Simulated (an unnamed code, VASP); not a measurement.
**Two plane-wave programs on VSbS4**

File INCAR:

```
  PREC = Accurate
  ENCUT = 600
  EDIFF = 1E-6
  ISMEAR = 0
  SIGMA = 0.1
  LREAL = F
  LASPH = T
  NELM = 150
  ALGO = Normal
  ISIF = 3
  LWAVE = F
  LCHARG = F
  ISPIN = 2
  MAGMOM = 2 0 0 0 0 0
  LORBIT = 11
  LMAXMIX = 4
  GGA = PE
  IBRION = 2
  NSW = 90
  EDIFFG = -0.04
```

KPOINTS

```
regular mesh
0
Gamma
  4 4 4
```

Contents of POSCAR:

```
VSbS4
1.0
    0.0000000000      3.9614882600      3.9614882600
    3.9614882600      0.0000000000      3.9614882600
    3.9614882600      3.9614882600      0.0000000000
V Sb S
1 1 4
Direct
    0.7500000000      0.7500000000      0.7500000000
    0.0000000000      0.0000000000      0.0000000000
    0.3748045600      0.3748045600      0.8755863300
    0.8755863300      0.3748045600      0.3748045600
    0.3748045600      0.3748045600      0.3748045600
    0.3748045600      0.8755863300      0.3748045600
```

Input for the unnamed code:

```yaml
crystal:
  lattice:
    - [0.0, 3.96148826, 3.96148826]
    - [3.96148826, 0.0, 3.96148826]
    - [3.96148826, 3.96148826, 0.0]
  atoms:
    - { symbol: V, position: [0.75, 0.75, 0.75], spin: 2.0 }
    - { symbol: Sb, position: [0.0, 0.0, 0.0] }
    - { symbol: S, position: [0.37480456, 0.37480456, 0.87558633] }
    - { symbol: S, position: [0.87558633, 0.37480456, 0.37480456] }
    - { symbol: S, position: [0.37480456, 0.37480456, 0.37480456] }
    - { symbol: S, position: [0.37480456, 0.87558633, 0.37480456] }
basis:
  ecutwfc: 420
kpoints:
  mp_grid: { grid: [4, 4, 4] }
hamiltonian:
  xc: pbe
scf:
  occupations: { method: gaussian, width: 0.1 }
  lower_state_search: "off"
output:
  forces: true
  stress: true
  eigenvalues: true
  populations: true
magnetization:
  spin_polarized: true
relax:
  adjacent_minimum: "off"
  f_tol: 0.04
  max_steps: 70
  cell: { stress_tol: 0.4 }
```

Change from the starting cell: species swapped into the ErInCu4 type (F-43m, No. 216).

Alike in both runs: task relaxation of cell and atoms; functional PBE; k mesh 4 × 4 × 4; occupations gaussian, width 0.1 eV; collinear spin.

|  | VASP | unnamed code |
| --- | --- | --- |
| version | VASP 6.6.1 | unnamed code |
| potentials or method | VASP PAW PBE potentials, release 64 (V_sv, Sb, S) | scalar-relativistic, plane waves, PAW |
| plane-wave cutoff (eV) | 600 | 420 |
| valence electrons in the cell | 42 | 52 |

|  | VASP | unnamed code | unnamed code less VASP |
| --- | --- | --- | --- |
| gap on the k mesh at the Fermi level, each at its own relaxed structure (eV) | none | none | - |
| net moment per atom (μB) | 0.00 | 0.42 | +0.416 |
| size of the moment on the site where the two differ most (μB) | 0.01 | 2.72 | +2.714 |
| relaxed volume (Å³/atom) | 17.62 | 18.47 | +0.845 |
| relaxed length of the cell vector where the two differ most in proportion (Å) | 5.308 | 5.391 | +0.0835 |

The net moments are unlike, so the other rows may belong to different states. Site moments also hang on the region over which each program counts them. A gap of «none» marks a metal or a gap that the smearing closes. VASP's potentials hold 42 valence electrons a cell and the unnamed code's 52, so a difference there can come from the potentials and not from the codes.

Spin-orbit coupling is off throughout.

Time and hardware:

- unnamed code: 22 s of wall time on 1 thread of an Intel Xeon Platinum 8488C (Sapphire Rapids), started by `dft run input.yaml --threads 1 --pin off --max-ram 2560MiB --backend cpu --events-out ev --progress --plain --runs-dir out`.

Each time is that of a single run on a shared host, so it is rough. The unnamed code's time covers its whole relaxation, of 4 steps. The unnamed code was a development build. These times show the scale of the cost.
